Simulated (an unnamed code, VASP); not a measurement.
## Two plane-wave programs on Al

File INCAR:

```
SYSTEM = Al
PREC = Accurate
ENCUT = 500
EDIFF = 1E-6
ISMEAR = 0
SIGMA = 0.15
LREAL = .False.
LASPH = .True.
NELM = 120
ALGO = Normal
ISIF = 2
LWAVE = .False.
LCHARG = .True.
GGA = PS
LELF = .True.
LVHAR = .True.
NBANDS = 14
GGA_COMPAT = .False.
```

Contents of KPOINTS:

```
regular mesh
0
Gamma
  22 22 7
  0 0 0
```

Contents of POSCAR:

```
Al
1.0
   -1.6064390039      1.6064390039     -1.6064390039
   -1.6064390039     -1.6064390039      1.6064390039
   -0.4819317012      6.9076877167      5.9438243143
Al
4
Direct
   -0.2625000000      0.0000000000      0.8750000000
    0.4625000000      0.5000000000      0.1250000000
   -0.1125000000      0.0000000000      0.3750000000
    0.3125000000      0.5000000000      0.6250000000
```

Input for the unnamed code:

```yaml
crystal:
  lattice:
    - [-1.6064390039, 1.6064390039, -1.6064390039]
    - [-1.6064390039, -1.6064390039, 1.6064390039]
    - [-0.4819317012, 6.9076877167, 5.9438243143]
  atoms:
    - { symbol: Al, position: [-0.2625, 0.0, 0.875] }
    - { symbol: Al, position: [0.4625, 0.5, 0.125] }
    - { symbol: Al, position: [-0.1125, 0.0, 0.375] }
    - { symbol: Al, position: [0.3125, 0.5, 0.625] }
basis:
  ecutwfc: 420
kpoints:
  mp_grid: { grid: [22, 22, 7] }
hamiltonian:
  xc: pbesol
scf:
  occupations: { method: gaussian, width: 0.15 }
output:
  forces: true
  stress: true
  eigenvalues: true
  write_density: true
  write_potential: true
  elf: true
  volumetric_format: npy
```

Alike in both runs: task single point; functional PBEsol; k mesh 22 × 22 × 7; occupations gaussian, width 0.15 eV; no spin polarisation.

|  | VASP | unnamed code |
| --- | --- | --- |
| version | VASP 6.6.1 | unnamed code |
| potentials or method | VASP PAW PBE potentials, release 64 (Al) | scalar-relativistic, plane waves, PAW |
| plane-wave cutoff (eV) | 500 | 420 |
| valence electrons in the cell | 12 | 12 |

VASP gave:

```
gap on the k mesh at the Fermi level (eV)                     : none
pressure (GPa)                                                : 0.6
traceless stress, the component that is largest in VASP (GPa) : -1.34
rms of the force components (eV/Å)                            : 0.164
```

Problem. What did the unnamed code give for the same quantities?

Solution. gap on the k mesh at the Fermi level (eV): none; pressure (GPa): 0.6; traceless stress, the component that is largest in VASP (GPa): -1.33; rms of the force components (eV/Å): 0.163.

VASP's potentials were made for PBE, not for PBEsol. Atom by atom the forces differ by 0.001 eV/Å (rms over components). A gap of «none» marks a metal or a gap that the smearing closes. With one functional, cell and mesh, what is left measures potentials, basis and numerics.

Time and hardware:

|  | unnamed code | VASP |
| --- | --- | --- |
| wall time | 18 s | not given |
| run on | 2 threads | 1 core |
| processor | AMD EPYC 9R45 (Zen 5) | virtual AMD Turin |
| launch command | `dft run input.yaml --threads 2 --pin off --max-ram 5120MiB --backend cpu --events-out ev --progress --plain --runs-dir out` | `mpirun -np 1 vasp_std > vasp.out` |

Each run was timed once on a host shared with other jobs, which can slow it. A run may also have computed things that aren't shown. The unnamed code was a development build.
